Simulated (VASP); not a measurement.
Write the native input for VASP 6.6.1 that does the following.

- Task: single point
- Functional: r2SCAN
- Potentials or basis: VASP PAW PBE potentials, release 64 (Cl, Lu, O, Tl_d)
- Cutoff: 520 eV
- k mesh: 9 × 9 × 4
- Occupations: fermi-dirac, width 0.1 eV
- Spin: no spin polarisation
- Dipole correction: no
- Further INCAR settings: ALGO = Normal; EDIFF = 1e-06; NBANDS = 51

The system is LuTl2ClO4.

```
Cl Lu O Tl
1.0
     3.83520    0.00000    0.00000
     0.00000    3.83520    0.00000
     0.00000    0.00000    8.88380
Cl Lu O Tl
1 1 4 2
Direct
  0.00000 0.00000 0.50000
  0.00000 0.00000 0.00000
  0.50000 0.00000 0.84800
  0.00000 0.50000 0.84800
  0.50000 0.00000 0.15200
  0.00000 0.50000 0.15200
  0.50000 0.50000 0.71930
  0.50000 0.50000 0.28070
```

The input as run:

POSCAR

```
LuTl2ClO4
1.0
    3.8352030000      0.0000000000      0.0000000000
    0.0000000000      3.8352030000      0.0000000000
    0.0000000000      0.0000000000      8.8838040000
Cl Lu O Tl
1 1 4 2
Direct
    0.0000000000      0.0000000000      0.5000000000
    0.0000000000      0.0000000000      0.0000000000
    0.5000000000      0.0000000000      0.8480000000
    0.0000000000      0.5000000000      0.8480000000
    0.5000000000      0.0000000000      0.1520000000
    0.0000000000      0.5000000000      0.1520000000
    0.5000000000      0.5000000000      0.7193000000
    0.5000000000      0.5000000000      0.2807000000
```

INCAR.step1

```
SYSTEM = LuTl2ClO4
PREC = Accurate ; ENCUT = 520
ISMEAR = -1 ; SIGMA = 0.1
LREAL = .FALSE. ; LASPH = .TRUE.
NELM = 80 ; NBANDS = 51
GGA = PE ; ALGO = Normal
EDIFF = 1E-4 ; LWAVE = .TRUE.
LCHARG = .FALSE.
```

INCAR.step2

```
SYSTEM = LuTl2ClO4
PREC = Accurate ; ENCUT = 520
EDIFF = 1E-6 ; ISMEAR = -1
SIGMA = 0.1 ; LREAL = .FALSE.
LASPH = .TRUE. ; NELM = 80
ALGO = Normal ; ISIF = 2
LWAVE = .FALSE. ; LCHARG = .FALSE.
METAGGA = R2SCAN ; LMIXTAU = .TRUE.
NBANDS = 51 ; ISTART = 1
```

KPOINTS

```
regular mesh
0
G
  9 9 4
  0 0 0
```

Potentials or basis: VASP PAW PBE potentials, release 64 (Cl, Lu, O, Tl_d).

The run is started by

```console
$ cat potpaw_PBE.64/Cl/POTCAR potpaw_PBE.64/Lu/POTCAR potpaw_PBE.64/O/POTCAR potpaw_PBE.64/Tl_d/POTCAR > POTCAR
$ cp INCAR.step1 INCAR
$ mpirun -np 1 vasp_std > vasp.out
$ cp INCAR.step2 INCAR
$ mpirun -np 1 vasp_std > vasp.out
```

Results of the run:

```yaml
Pressure: -1.7 GPa
Largest_force: 1.001 eV/Å
Band_gap_on_the_k_mesh: zero (bands 41 and 42 overlap by 0.20 eV)
```

Caveat: the stress differs along the axes, from -7 to 1 GPa; the PAW data sets were made with another functional, which shifts forces and pressure a little; spin-orbit coupling is left out, which moves the levels of the heavy elements.

It took 26 min on 1 thread of AMD EPYC (Zen 3), with other jobs on the host, peak memory 0.43 GiB.
